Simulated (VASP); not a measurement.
# Si3N2 (Fd-3m) in VASP: single point with PBE

Aim: the single point of Si3N2 with PBE.

All numbers are computed with VASP 6.6.1; they aren't measurements. Logs are shortened: lines on timing, memory, paths and dates and some standing lists are left out, and cuts for length are marked.

### 1 The cell of the first run

The structure is cubic, space group Fd-3m (No. 227). The conventional cell has a = 7.864 Å, b = 7.864 Å, c = 7.864 Å, α = 90.00°, β = 90.00°, γ = 90.00°. Si (site symmetry -43m) has 4 N at 1.70 Å within 2.3 Å. Si (site symmetry -3m) has 12 Si at 2.78 to 3.26 Å and 6 N at 2.78 Å within 3.7 Å. Within 2.3 Å of N (site symmetry -3m) lie 2 Si at 1.70 Å.

The cell was generated, and may not be a known phase.

### 2 Single point, PBE

File INCAR:

```
SYSTEM = Si3N2
ALGO = Normal
EDIFF = 1E-6
ENCUT = 600
GGA = PE
GGA_COMPAT = .False.
ISIF = 2
ISMEAR = 0
LASPH = .True.
LCHARG = .False.
LREAL = .False.
LWAVE = .False.
NBANDS = 33
NELM = 120
PREC = Accurate
SIGMA = 0.2
```

File KPOINTS:

```
k-points
0
Gamma
  3 3 3
  0 0 0
```

File POSCAR:

```
Si3N2
1.0
    0.0000000000      3.9318536162      3.9318536162
    3.9318536162      0.0000000000      3.9318536162
    3.9318536162      3.9318536162      0.0000000000
Si N
6 4
Direct
    0.0000000000      0.0000000000      0.0000000000
    0.2500000000      0.2500000000      0.2500000000
    0.6250000000      0.6250000000      0.6250000000
    0.6250000000      0.6250000000      0.1250000000
    0.6250000000      0.1250000000      0.6250000000
    0.1250000000      0.6250000000      0.6250000000
    0.1250000000      0.1250000000      0.1250000000
    0.1250000000      0.1250000000      0.6250000000
    0.1250000000      0.6250000000      0.1250000000
    0.6250000000      0.1250000000      0.1250000000
```

Potentials or basis: VASP PAW PBE potentials, release 64 (Si, N).

The run is started by

```bash
cat potpaw_PBE.64/Si/POTCAR potpaw_PBE.64/N/POTCAR > POTCAR
mpirun -np 1 vasp_std > vasp.out
```

OUTCAR:

```text
SYSTEM = Si3N2
   EDIFF = 1E-6
   ENCUT = 600
   GGA = PE
   ISIF = 2
   ISMEAR = 0
   LASPH = .True.
   LREAL = .False.
   NELM = 120
   PREC = Accurate

 ion  position               nearest neighbor table
   1  0.000  0.000  0.000-   7 1.70   8 1.70   9 1.70  10 1.70
   2  0.250  0.250  0.250-   7 1.70   8 1.70   9 1.70  10 1.70
   3  0.625  0.625  0.625-   4 2.78   5 2.78   6 2.78   4 2.78   5 2.78   6 2.78
   4  0.625  0.625  0.125-   3 2.78   3 2.78   5 2.78   6 2.78   5 2.78   6 2.78
   5  0.625  0.125  0.625-   3 2.78   4 2.78   3 2.78   4 2.78   6 2.78   6 2.78
   6  0.125  0.625  0.625-   3 2.78   4 2.78   5 2.78   3 2.78   4 2.78   5 2.78
   7  0.125  0.125  0.125-   1 1.70   2 1.70
   8  0.125  0.125  0.625-   1 1.70   2 1.70
   9  0.125  0.625  0.125-   1 1.70   2 1.70
  10  0.625  0.125  0.125-   1 1.70   2 1.70

  LATTYP: Found a face centered cubic cell.
 ALAT       =     7.8637072324

  Lattice vectors:

 A1 = (   0.0000000000,   3.9318536162,   3.9318536162)
 A2 = (   3.9318536162,   0.0000000000,   3.9318536162)
 A3 = (   3.9318536162,   3.9318536162,   0.0000000000)

Analysis of symmetry for initial positions (statically):
=====================================================================
 Subroutine PRICEL returns:
 Original cell was already a primitive cell.

 Routine SETGRP: Setting up the symmetry group for a
 face centered cubic supercell.

 Subroutine GETGRP returns: Found 48 space group operations
 (whereof 24 operations were pure point group operations)
 out of a pool of 48 trial point group operations.

The static configuration has the point symmetry T_d .
 The point group associated with its full space group is O_h .

Analysis of symmetry for dynamics (positions and initial velocities):
=====================================================================
 Subroutine PRICEL returns:
 Original cell was already a primitive cell.

 Routine SETGRP: Setting up the symmetry group for a
 face centered cubic supercell.

 Subroutine GETGRP returns: Found 48 space group operations
 (whereof 24 operations were pure point group operations)
 out of a pool of 48 trial point group operations.

The dynamic configuration has the point symmetry T_d .
 The point group associated with its full space group is O_h .

 Subroutine INISYM returns: Found 48 space group operations
 (whereof 24 operations are pure point group operations),
 and found     1 'primitive' translations

[... 98 lines left out ...]
   TEBEG  =    0.0;   TEEND  =   0.0 temperature during run
   PSTRESS=    0.0 pullay stress
   NELECT =      44.0000    total number of electrons
   NUPDOWN=      -1.0000    fix difference up-down
   EMIN   =  10.00;   EMAX   =-10.00  energy-range for DOS
   EFERMI =   0.00;   METHOD = LEGACY
   ISMEAR =     0;   SIGMA  =   0.20  broadening in eV -4-tet -1-fermi 0-gaus
   EFERMI_NEDOS =   21; number of points for ismear=-14 and -15
   IALGO  =     38    algorithm
   IMIX   =      4    mixing-type and parameters
     AMIX     =   0.40;   BMIX     =  1.00
     AMIX_MAG =   1.60;   BMIX_MAG =  1.00
  volume/ion in A,a.u.               =      12.16        82.04
  Fermi-wavevector in a.u.,A,eV,Ry     =   1.166680  2.204705 18.519461  1.361142
  Thomas-Fermi vector in A             =   2.303190
   LORBIT       =      0    0 simple, 1 ext, 2 COOP (PROOUT), +10 PAW based schemes
   GGA     = PE    functional components
   LHFCALC =     F    Hartree Fock is set to
   AEXX    =    0.0000 exact exchange contribution
   IVDW    =     0    specifies the selected vdW correction
   LEPSILON=     F    determine dielectric tensor
   LRPA    =     F    only Hartree local field effects (RPA)
 non-spin polarized calculation
 Gauss-broadening in eV      SIGMA  =   0.20
  energy-cutoff  :      600.00
  volume of cell :      121.57
 maximum number of plane-waves:      4087
 NGX is ok and might be reduce to    48

 number of electron      44.0000000 magnetization

 Free energy of the ion-electron system (eV)
  ---------------------------------------------------
  ext. energy  EPLUGINS =         0.00000000
  ---------------------------------------------------
  free energy    TOTEN  =       -63.12886801 eV

  energy without entropy =      -63.10715126  energy(sigma->0) =      -63.11800964

 E-fermi :   8.4454     XC(G=0): -11.0761

 val. band max:        7.6873712596   @ k =  -0.3333   0.3333   0.0000
 cond. band min:       8.6611090218   @ k =   0.3333   0.3333   0.0000
 fundamental gap:      0.9737377622
 Fermi energy:         8.4453615189

 k-point     1 :       0.0000    0.0000    0.0000
  band No.  band energies     occupation
      1      -9.6439      2.00000
      2      -6.5835      2.00000
      3      -6.5835      2.00000
      4      -6.5835      2.00000
      5      -2.9632      2.00000
      6      -2.0000      2.00000
[... 133 lines left out ...]
     32      14.6162      0.00000
     33      15.4140      0.00000

------------------------ aborting loop because EDIFF is reached ----------------------------------------

  FORCE on cell =-STRESS in cart. coord.  units (eV):
  Direction    XX          YY          ZZ          XY          YZ          ZX
  --------------------------------------------------------------------------------------
  -------------------------------------------------------------------------------------
  Total       -0.5489823     -0.5489823     -0.5489823      0.0000000     -0.0000000     -0.0000000
  in kB       -7.2351398     -7.2351398     -7.2351398      0.0000000     -0.0000000     -0.0000000
  external PRESSURE =      -7.2351398 kB  Pullay stress =       0.0000000 kB

 VOLUME and BASIS-vectors are now :
 -----------------------------------------------------------------------------
  energy-cutoff  :      600.00
  volume of cell :      121.57
      direct lattice vectors                 reciprocal lattice vectors
     0.000000000  3.931853616  3.931853616    -0.127166484  0.127166484  0.127166484
     3.931853616  0.000000000  3.931853616     0.127166484 -0.127166484  0.127166484
     3.931853616  3.931853616  0.000000000     0.127166484  0.127166484 -0.127166484

 POSITION                                       TOTAL-FORCE (eV/Angst)
 -----------------------------------------------------------------------------------
      0.00000      0.00000      0.00000        -0.000000     -0.000000     -0.000000
      1.96593      1.96593      1.96593         0.000000      0.000000      0.000000
      4.91482      4.91482      4.91482         0.000000      0.000000      0.000000
      2.94889      2.94889      4.91482         0.000000      0.000000      0.000000
      2.94889      4.91482      2.94889         0.000000      0.000000      0.000000
      4.91482      2.94889      2.94889         0.000000      0.000000      0.000000
      0.98296      0.98296      0.98296         0.000000      0.000000      0.000000
      2.94889      2.94889      0.98296         0.000000      0.000000      0.000000
      2.94889      0.98296      2.94889         0.000000      0.000000      0.000000
      0.98296      2.94889      2.94889         0.000000      0.000000      0.000000
 -----------------------------------------------------------------------------------
    total drift:                                0.000000      0.000000      0.000000

  FREE ENERGIE OF THE ION-ELECTRON SYSTEM (eV)
  ---------------------------------------------------
  free  energy   TOTEN  =       -63.1288680105 eV

  energy  without entropy=      -63.1071512611  energy(sigma->0) =      -63.11800964
```

stdout:

```text
POSCAR found type information on POSCAR SiN
 POSCAR found :  2 types and      10 ions
 scaLAPACK will be used
 LDA part: xc-table for (Slater+PW92), standard interpolation
 POSCAR, INCAR and KPOINTS ok, starting setup
 FFT: planning ... GRIDC
 FFT: planning ... GRID_SOFT
 FFT: planning ... GRID
 WAVECAR not read
 entering main loop
```

Run time: 38 s. Hardware: 1 thread of Intel Xeon (Emerald Rapids), shared host; peak memory 0.3 GiB.

What came out:

```
Free energy            : -63.1289 eV
Pressure               : -0.7 GPa
Band gap on the k mesh : zero (bands 22 and 23 overlap by 0.83 eV)
```

Caveat: the k points lie up to 0.46 Å⁻¹ apart, too coarse for converged energies and pressures of a metal.

The gap in the log of VASP goes by the Fermi energy; the results here count the filled bands.